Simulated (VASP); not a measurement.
Wanted: the native input for a VASP 6.6.1 run.

```
Task                   : single point
Functional             : PBE
Potentials or basis    : VASP PAW PBE potentials, release 64 (Sr_sv, Al, O)
Cutoff                 : 600 eV
k mesh                 : 4 × 4 × 6
Occupations            : gaussian, width 0.1 eV
Spin                   : collinear spin, ferromagnetic start
Starting moments       : [0.0, 0.0, 1.0] μB
Dipole correction      : no
Further INCAR settings : ALGO = Normal; EDIFF = 1e-06; NBANDS = 20
```

The structure of SrAlO lies in POSCAR:

```
SrAlO
1.0
    4.2541686000      0.0000000000      0.0000000000
    0.0000000000      4.2541686000      0.0000000000
    0.0000000000      0.0000000000      3.3255169200
Sr Al O
1 1 1
Direct
    0.0000000000      0.0000000000      0.8664171500
    0.5000000000      0.5000000000      0.5648841700
    0.5000000000      0.5000000000      0.0586832100
```

The cell was generated, and may not be a known phase.

These files were run (other wordings do the same):

INCAR

```
SYSTEM = SrAlO
PREC = Accurate
ENCUT = 600
EDIFF = 1E-6
ISMEAR = 0
SIGMA = 0.1
LREAL = .FALSE.
LASPH = .TRUE.
NELM = 200
ALGO = Normal
ISIF = 2
LWAVE = .FALSE.
LCHARG = .FALSE.
ISPIN = 2
MAGMOM = 0 0 1
LORBIT = 11
GGA = PE
NBANDS = 20
GGA_COMPAT = .FALSE.
```

KPOINTS

```
Automatic mesh
0
G
  4 4 6
  0 0 0
```

Potentials or basis: VASP PAW PBE potentials, release 64 (Sr_sv, Al, O).

The run is started by

```console
$ cat potpaw_PBE.64/Sr_sv/POTCAR potpaw_PBE.64/Al/POTCAR potpaw_PBE.64/O/POTCAR > POTCAR
$ mpirun -np 1 vasp_std > vasp.out
```

Results of the run:

```yaml
Pressure: 14.4 GPa
Largest_force: 2.259 eV/Å
Net_moment: -0.01 μB per cell
Valence_electrons_inside_the_program's_atomic_spheres: Sr 8.07; Al 0.85; O 5.17
```

Caveat: the k points lie up to 0.37 Å⁻¹ apart; forces of over 1 eV/Å act on the atoms, so gaps and moduli don't describe the material at rest.

It took 64 s on 1 thread of Intel(R) Xeon(R) Processor (Emerald Rapids), with other jobs on the host, peak memory 0.24 GiB.
